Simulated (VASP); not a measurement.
# Cr in VASP: a series of runs

The runs below take Cr through electric field gradients, with PBE.

All numbers are computed with VASP 6.6.1; they aren't measurements. Logs are shortened: lines on timing, memory, paths and dates and some standing lists are left out, and cuts for length are marked.

## (1) The cell of the first run

Symmetry: R-3m, No. 166, trigonal system. The conventional cell has a = 2.523 Å, b = 2.523 Å, c = 6.462 Å, α = 90.00°, β = 90.00°, γ = 120.00°. Within 3.3 Å of Cr (site symmetry -3m) lie 12 Cr at 2.52 to 2.60 Å.

## (2) Electric field gradients, PBE, collinear spin, ferromagnetic start (equal xy, yz and zx shear strains of +3 %)

INCAR

```
  PREC = Accurate
  ENCUT = 520
  EDIFF = 1E-8
  ISMEAR = -1
  SIGMA = 0.05
  LREAL = F
  LASPH = T
  NELM = 150
  ALGO = Normal
  ISIF = 2
  LWAVE = F
  LCHARG = F
  ISPIN = 2
  MAGMOM = 3
  LORBIT = 11
  LMAXMIX = 4
  GGA = PE
  LEFG = T
  NBANDS = 16
```

KPOINTS

```
Automatic mesh
0
Gamma
  20 20 20
```

POSCAR

```
Cr
1.0
    0.0543329021      1.8382631875      1.8382631875
    1.8382631875      0.0543329021      1.8382631875
    1.8382631875      1.8382631875      0.0543329021
Cr
1
Direct
    0.0000000000      0.0000000000      0.0000000000
```

Potentials or basis: VASP PAW PBE potentials, release 64 (Cr_pv).

On the command line:

```console
> cat potpaw_PBE.64/Cr_pv/POTCAR > POTCAR
> mpirun -np 1 vasp_std > vasp.out
```

OUTCAR:

```text
PREC = Accurate
   ENCUT = 520
   EDIFF = 1E-8
   ISMEAR = -1
   LREAL = F
   LASPH = T
   NELM = 150
   ISIF = 2
   ISPIN = 2
   LORBIT = 11
   GGA = PE

 ion  position               nearest neighbor table
   1  0.000  0.000  0.000-

  LATTYP: Found a trigonal (rhomboedric) cell.
 ALAT       =     2.6002644399
 COS(alpha) =     0.5293254421

  Lattice vectors:

 A1 = (   0.0543329021,   1.8382631875,   1.8382631875)
 A2 = (   1.8382631875,   0.0543329021,   1.8382631875)
 A3 = (   1.8382631875,   1.8382631875,   0.0543329021)

Analysis of symmetry for initial positions (statically):
=====================================================================
 Subroutine PRICEL returns:
 Original cell was already a primitive cell.

 Routine SETGRP: Setting up the symmetry group for a
 trigonal (rhombohedral) supercell.

 Subroutine GETGRP returns: Found 12 space group operations
 (whereof 12 operations were pure point group operations)
 out of a pool of 12 trial point group operations.

The static configuration has the point symmetry D_3d.

Analysis of symmetry for dynamics (positions and initial velocities):
=====================================================================
 Subroutine PRICEL returns:
 Original cell was already a primitive cell.

 Routine SETGRP: Setting up the symmetry group for a
 trigonal (rhombohedral) supercell.

 Subroutine GETGRP returns: Found 12 space group operations
 (whereof 12 operations were pure point group operations)
 out of a pool of 12 trial point group operations.

The dynamic configuration has the point symmetry D_3d.

Analysis of structural, dynamic, and magnetic symmetry:
=====================================================================
 Subroutine PRICEL returns:
 Original cell was already a primitive cell.

 Routine SETGRP: Setting up the symmetry group for a
 trigonal (rhombohedral) supercell.

 Subroutine GETGRP returns: Found 12 space group operations
 (whereof 12 operations were pure point group operations)
 out of a pool of 12 trial point group operations.

The overall configuration has the point symmetry D_3d.

 Subroutine INISYM returns: Found 12 space group operations
 (whereof 12 operations are pure point group operations),
 and found     1 'primitive' translations

[... 141 lines left out ...]
 E-fermi :  10.3670     XC(G=0): -13.4990

 val. band max:       10.3633242629   @ k =   0.2000   0.1000   0.1000
 cond. band min:      10.3677363016   @ k =   0.1500   0.0000   0.0000
 fundamental gap:      0.0044120387
 Fermi energy:        10.3669519079

 spin component 1

 k-point     1 :       0.0000    0.0000    0.0000
  band No.  band energies     occupation
      1     -32.1052      1.00000
      2     -32.0005      1.00000
      3     -32.0005      1.00000
      4       2.8386      1.00000
      5       9.5600      1.00000
      6      10.0590      0.99789
[... 435 lines left out ...]
      5       9.6938      1.00000
      6       9.8587      0.99996
[... 8 lines left out ...]
     15      37.6799      0.00000
     16      38.9778      0.00000

 [... further k-points ...]

 spin component 2

 k-point     1 :       0.0000    0.0000    0.0000
  band No.  band energies     occupation
      1     -32.1052      1.00000
      2     -32.0005      1.00000
      3     -32.0005      1.00000
      4       2.8386      1.00000
      5       9.5600      1.00000
      6      10.0590      0.99789
[... 435 lines left out ...]
      5       9.6938      1.00000
      6       9.8587      0.99996
[... 8 lines left out ...]
     15      37.6799      0.00000
     16      38.9778      0.00000

 [... further k-points ...]
[... 5 lines left out ...]
  --------------------------------------------------------------------------------------
  -------------------------------------------------------------------------------------
  Total       -0.0075746     -0.0075746     -0.0075746      0.0675374      0.0675374      0.0675374
  in kB       -1.0221356     -1.0221356     -1.0221356      9.1136079      9.1136079      9.1136079
  external PRESSURE =      -1.0221356 kB  Pullay stress =       0.0000000 kB

 VOLUME and BASIS-vectors are now :
 -----------------------------------------------------------------------------
  energy-cutoff  :      520.00
  volume of cell :       11.87
      direct lattice vectors                 reciprocal lattice vectors
     0.054332902  1.838263187  1.838263187    -0.284361759  0.276198263  0.276198263
     1.838263187  0.054332902  1.838263187     0.276198263 -0.284361759  0.276198263
     1.838263187  1.838263187  0.054332902     0.276198263  0.276198263 -0.284361759

 POSITION                                       TOTAL-FORCE (eV/Angst)
 -----------------------------------------------------------------------------------
      0.00000      0.00000      0.00000        -0.000000      0.000000      0.000000
 -----------------------------------------------------------------------------------
    total drift:                                0.000000      0.000000      0.000000

  FREE ENERGIE OF THE ION-ELECTRON SYSTEM (eV)
  ---------------------------------------------------
  free  energy   TOTEN  =        -9.1359208510 eV

  energy  without entropy=       -9.1225129488  energy(sigma->0) =       -9.12921690

 Electric field gradients (V/A^2)
---------------------------------------------------------------------
 ion       V_xx      V_yy      V_zz      V_xy      V_xz      V_yz
---------------------------------------------------------------------
   1       0.000     0.000     0.000     2.696     2.696     2.696
---------------------------------------------------------------------

 Electric field gradients after diagonalization (V/A^2)
 (convention: |V_zz| > |V_xx| > |V_yy|)
----------------------------------------------------------------------
 ion       V_xx      V_yy      V_zz     asymmetry (V_yy - V_xx)/ V_zz
----------------------------------------------------------------------
   1      -2.696    -2.696     5.392       0.000
----------------------------------------------------------------------

           NMR quadrupolar parameters

 Cq : quadrupolar parameter    Cq=e*Q*V_zz/h
 eta: asymmetry parameters     (V_yy - V_xx)/ V_zz
 Q  : nuclear electric quadrupole moment in mb (millibarn)
----------------------------------------------------------------------
 ion       Cq(MHz)       eta       Q (mb)
----------------------------------------------------------------------
   1       0.013       0.000       1.000
----------------------------------------------------------------------

 total charge

# of ion       s       p       d       tot
------------------------------------------
    1        0.442   6.375   4.199  11.016

 magnetization (x)

# of ion       s       p       d       tot
------------------------------------------
    1       -0.000   0.000   0.000   0.000
```

OSZICAR:

```text
N       E                     dE             d eps       ncg     rms          rms(c)
DAV:   1     0.812375481808E+02    0.81238E+02   -0.61809E+03 51136   0.855E+02
DAV:   2    -0.815208113596E+01   -0.89390E+02   -0.84976E+02 54720   0.246E+02
DAV:   3    -0.964401325593E+01   -0.14919E+01   -0.14885E+01 56432   0.350E+01
DAV:   4    -0.964928144416E+01   -0.52682E-02   -0.52681E-02 59632   0.207E+00
DAV:   5    -0.964932131771E+01   -0.39874E-04   -0.39874E-04 57472   0.162E-01    0.156E+01
DAV:   6    -0.907987530906E+01    0.56945E+00   -0.20065E+00 50952   0.234E+01    0.346E+00
DAV:   7    -0.912447707292E+01   -0.44602E-01   -0.11110E-01 53192   0.306E+00    0.253E+00
DAV:   8    -0.913635549087E+01   -0.11878E-01   -0.60941E-03 55152   0.104E+00    0.926E-01
DAV:   9    -0.913521981996E+01    0.11357E-02   -0.40944E-03 58136   0.752E-01    0.256E-01
DAV:  10    -0.913590223540E+01   -0.68242E-03   -0.10201E-03 53864   0.274E-01    0.620E-02
DAV:  11    -0.913592358221E+01   -0.21347E-04   -0.73629E-05 59784   0.518E-02    0.263E-02
DAV:  12    -0.913592327150E+01    0.31071E-06   -0.51820E-06 53864   0.152E-02    0.959E-03
DAV:  13    -0.913592160798E+01    0.16635E-05   -0.24941E-06 54352   0.105E-02    0.285E-03
DAV:  14    -0.913592091069E+01    0.69729E-06   -0.27393E-07 57376   0.405E-03    0.549E-04
DAV:  15    -0.913592085713E+01    0.53553E-07   -0.18303E-08 55608   0.132E-03    0.188E-04
DAV:  16    -0.913592085099E+01    0.61450E-08   -0.20928E-09 26280   0.382E-04
   1 F= -.91359209E+01 E0= -.91292169E+01  d E =-.134079E-01  mag=     0.0000
```

stdout:

```text
POSCAR found type information on POSCAR Cr
 POSCAR found :  1 types and       1 ions
 scaLAPACK will be used
 LDA part: xc-table for (Slater+PW92), standard interpolation
 POSCAR, INCAR and KPOINTS ok, starting setup
 FFT: planning ... GRIDC
 FFT: planning ... GRID_SOFT
 FFT: planning ... GRID
 WAVECAR not read
 entering main loop
ion   1
```

Wall time 5 min (1 thread of Intel Xeon Platinum 8259CL at 2.50GHz (Skylake/Cascade Lake), shared host); peak memory 0.31 GiB.

What came out:

```
Free energy                                           : -9.1359 eV
Pressure                                              : -0.1 GPa
Band gap on the k mesh                                : zero (filled and empty bands overlap)
Net moment                                            : 0.00 μB per cell
Valence electrons inside the program's atomic spheres : Cr 11.02
```

Electric field gradients, principal values (V/Å²):
```
atom   least  middle  greatest (by size)
1 Cr  -2.696  -2.696               5.392
```

Caveat: the cell differs from its parent crystal (equal xy, yz and zx shear strains of +3 %); the starting moments collapsed, and a magnetic state may lie lower; without QUAD_EFG the Cq values of the log hold for a quadrupole moment of 1 mb, not for the nuclei.

[end of part 1 of 3]
